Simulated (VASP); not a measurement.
A run of VASP 6.6.1 is set up as follows.

INCAR

```
PREC = Accurate ; ENCUT = 520
EDIFF = 1E-7 ; ISMEAR = 0
SIGMA = 0.1 ; LREAL = F
LASPH = T ; NELM = 80
ALGO = Fast ; ISIF = 2
LWAVE = F ; LCHARG = T
GGA = PS ; LELF = T
LVHAR = T ; NBANDS = 19
```

KPOINTS

```
regular mesh
0
Gamma
  6 6 4
```

File POSCAR:

```
Cd
1.0
    2.6735728811      0.0000000000      0.0000000000
   -1.3367864406      2.3153820339      0.0000000000
    0.0000000000      0.0000000000      4.3663668022
Cd
2
Direct
    0.3333333333      0.6666666667      0.2500000000
    0.6666666667      0.3333333333      0.7500000000
```

Potentials or basis: VASP PAW PBE potentials, release 64 (Cd).

Command:

```bash
$ cat potpaw_PBE.64/Cd/POTCAR > POTCAR
$ mpirun -np 1 vasp_std > vasp.out
```

Predict the band gap on the k mesh.

zero (bands 12 and 13 overlap by 1.48 eV).

Estimate the pressure.

90.2 GPa.

Stress tensor (GPa, compression positive):
```
92.02  0.00  0.00
 0.00 92.02  0.00
 0.00  0.00 86.64
```

Caveat: the k points lie up to 0.45 Å⁻¹ apart, too coarse for converged energies and pressures of a metal; the PAW data sets were made with another functional, which shifts forces and pressure a little.

Run time: the PBEsol single point behind this (2 atoms in its input) took 5.6 s of wall time on one MPI rank of Intel Xeon 6975P-C (Granite Rapids). The host was shared with other jobs, which can slow a run.
